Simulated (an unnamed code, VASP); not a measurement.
# One calculation of VAg3Br4, two programs

```
Ag V Br
1.0
     0.00000    6.16114    0.00000
     6.16114    0.00000    0.00000
     3.08057    3.08057   -6.01767
Ag V Br
3 1 4
Direct
  0.50000 0.50000 0.00000
  0.25000 0.75000 0.50000
  0.75000 0.25000 0.50000
  0.00000 0.00000 0.00000
  0.09890 0.70050 0.20060
  0.29950 0.29950 0.79940
  0.70050 0.09890 0.20060
  0.90110 0.90110 0.79940
```

Alike in both runs: task single point; functional HSE06; k mesh 2 × 2 × 2; no spin polarisation.

|  | VASP | unnamed code |
| --- | --- | --- |
| version | VASP 6.6.1 | unnamed code |
| potentials or method | VASP PAW PBE potentials, release 64 (Ag, V_sv, Br) | PAW plane waves |
| plane-wave cutoff (eV) | 520 | 420 |
| occupations | fermi-dirac, width 0.1 eV | fermi-dirac |
| valence electrons in the cell | 74 | 98 |

|  | VASP | unnamed code | unnamed code less VASP |
| --- | --- | --- | --- |
| pressure (GPa) | 9.6 | 9.6 | +0.01 |
| rms of the force components (eV/Å) | 2.170 | 2.169 | -0.0012 |

VASP's potentials hold 74 valence electrons a cell and the unnamed code's 98, so a difference there can come from the potentials and not from the codes. The unnamed code's warnings: filled band counts differ across k points, stress exchange threshold loose, stress scf threshold loose.

The k mesh is coarse, so the values compare programs but aren't converged.
